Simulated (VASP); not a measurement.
Wanted: the native input for a VASP 6.6.1 run.

- Task: relaxation of cell and atoms
- Functional: PBE
- Potentials or basis: VASP PAW PBE potentials, release 64 (Te, Pt)
- Cutoff: 500 eV
- k mesh: 7 × 7 × 3
- Occupations: gaussian, width 0.2 eV
- Spin: no spin polarisation
- Dipole correction: no
- Further INCAR settings: ALGO = Normal; EDIFF = 1e-07; IBRION = 2; EDIFFG = -0.08; NSW = 36; ISIF = 3

The structure of TePt2 lies in POSCAR:

```
TePt2
1.0
    3.3346948400      0.0000000000      0.0000000000
   -1.6673474200      2.8879304400      0.0000000000
    0.0000000000      0.0000000000      7.3445934700
Te Pt
1 2
Direct
    0.0000000000      0.0000000000      0.5000000000
    0.0000000000      0.0000000000      0.1966522900
    0.0000000000      0.0000000000      0.8033477100
```

The cell was generated, and may not be a known phase.

One way to write it, as run:

INCAR

```
ALGO = Normal
EDIFF = 1E-7
EDIFFG = -0.08
ENCUT = 500
GGA = PE
GGA_COMPAT = False
IBRION = 2
ISIF = 3
ISMEAR = 0
LASPH = True
LCHARG = False
LREAL = False
LWAVE = False
NELM = 120
NELMIN = 4
NSW = 36
PREC = Accurate
SIGMA = 0.2
```

KPOINTS

```
k-points
0
Gamma
  7 7 3
```

Potentials or basis: VASP PAW PBE potentials, release 64 (Te, Pt).

The run is started by

```sh
$ cat potpaw_PBE.64/Te/POTCAR potpaw_PBE.64/Pt/POTCAR > POTCAR
$ mpirun -np 1 vasp_std > vasp.out
```

Results of the run:

The relaxed volume is 19.85 Å³/atom, the relaxed cell is a = 2.948 Å, b = 2.948 Å, c = 7.914 Å, α = 90.00°, β = 90.00°, γ = 120.00° and the space group after relaxing (to 0.1 Å) is P6/mmm (No. 191). The energy gained by relaxing is 880.0 meV/atom. The ionic steps are 13 and the pressure after relaxing is -0.2 GPa. The largest force after relaxing is 0.035 eV/Å. The band gap on the k mesh is zero (bands 13 and 14 overlap by 1.07 eV).

Caveat: the volume moved by over 15 % at a fixed basis, so the end points are rough; spin-orbit coupling is left out, which moves the levels of the heavy elements; the relaxation stopped at a loose force limit of 0.08 eV/Å, so its end isn't a converged minimum.

It took 2.5 min on 1 thread of Intel(R) Xeon(R) Processor (Emerald Rapids) (shared host), peak memory 0.2 GiB.
